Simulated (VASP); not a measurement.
A run of VASP 6.6.1:

INCAR

```
ALGO = Normal
EDIFF = 1E-6
ENCUT = 600
GGA = PS
GGA_COMPAT = F
ISIF = 2
ISMEAR = 1
ISPIN = 2
LASPH = T
LCHARG = F
LDAU = T
LDAUJ = 0 0
LDAUL = 3 -1
LDAUPRINT = 1
LDAUTYPE = 2
LDAUU = 3 0
LMAXMIX = 6
LORBIT = 11
LREAL = F
LWAVE = F
MAGMOM = 5 0
NBANDS = 24
NELM = 200
PREC = Accurate
SIGMA = 0.05
```

Contents of KPOINTS:

```
k-points
0
Gamma
  8 8 8
```

Contents of POSCAR:

```
DyN
1.0
    0.0000000000      2.4687421952      2.4687421952
    2.4687421952      0.0000000000      2.4687421952
    2.4687421952      2.4687421952      0.0000000000
Dy N
1 1
Direct
    0.0000000000      0.0000000000      0.0000000000
    0.5000000000      0.5000000000      0.5000000000
```

Potentials or basis: VASP PAW PBE potentials, release 64 (Dy, N).

Command:

```console
$ cat potpaw_PBE.64/Dy/POTCAR potpaw_PBE.64/N/POTCAR > POTCAR
$ mpirun -np 1 vasp_std > vasp.out
```

Hardware: 1 thread of Intel Xeon 8481C, on a shared host.

Estimate the wall time of this run.

It took 2.9 min on 1 thread of Intel Xeon 8481C, on a shared host, peak memory 0.22 GiB. Counts: scf iterations 64, k points 29.
